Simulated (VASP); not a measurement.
## K: single point with r2SCAN

Crystal: K.

```
K
1.0
     4.52596    0.00000    0.00000
     0.00000    4.52596    0.00000
     0.00000    0.00000    4.09492
K
1
Direct
  0.00000 0.00000 0.00000
```

This cell differs from its parent crystal: strain +0.050 along x and y, -0.050 along z.

```
Program             : VASP 6.6.1
Task                : single point
Functional          : r2SCAN
Potentials or basis : VASP PAW PBE potentials, release 64 (K_sv)
Cutoff              : 520 eV
k mesh              : 12 × 12 × 12
Occupations         : gaussian, width 0.15 eV
Spin                : no spin polarisation
```

The pressure is -0.1 GPa. The band gap on the k mesh is zero (an odd number of electrons rules out a gap without spin polarisation).

Stress tensor (GPa, compression positive):
```
-0.44  0.00  0.00
 0.00 -0.44  0.00
 0.00  0.00  0.53
```

Levels at points of the mesh, in eV from the Fermi level:
```csv
k point,band 1,band 2,band 3,band 4,band 5,band 6,band 7,band 8,band 9
"(0.00, 0.00, 0.00)",-33.97,-16.64,-16.64,-16.63,-2.13,3.01,3.28,6.12,6.12
"(0.50, 0.00, 0.00)",-33.97,-16.69,-16.63,-16.63,-0.07,-0.05,3.75,4.80,5.58
"(0.50, 0.50, 0.00)",-33.96,-16.68,-16.68,-16.62,1.12,1.90,1.90,2.10,5.88
"(0.00, 0.00, 0.50)",-33.96,-16.76,-16.62,-16.62,0.33,0.45,3.99,4.65,4.65
"(0.50, 0.00, 0.50)",-33.96,-16.75,-16.67,-16.62,1.24,2.32,2.47,2.59,5.06
"(0.50, 0.50, 0.50)",-33.96,-16.74,-16.66,-16.66,2.34,2.34,2.78,4.47,4.53
```

Run time: 4 min on 1 thread of Intel(R) Xeon(R) 6975P-C (Granite Rapids) (shared host), peak memory 0.3 GiB.

Caveat: the cell differs from its parent crystal (strain +0.050 along x and y, -0.050 along z); the PAW data sets were made with another functional, which shifts forces and pressure a little.
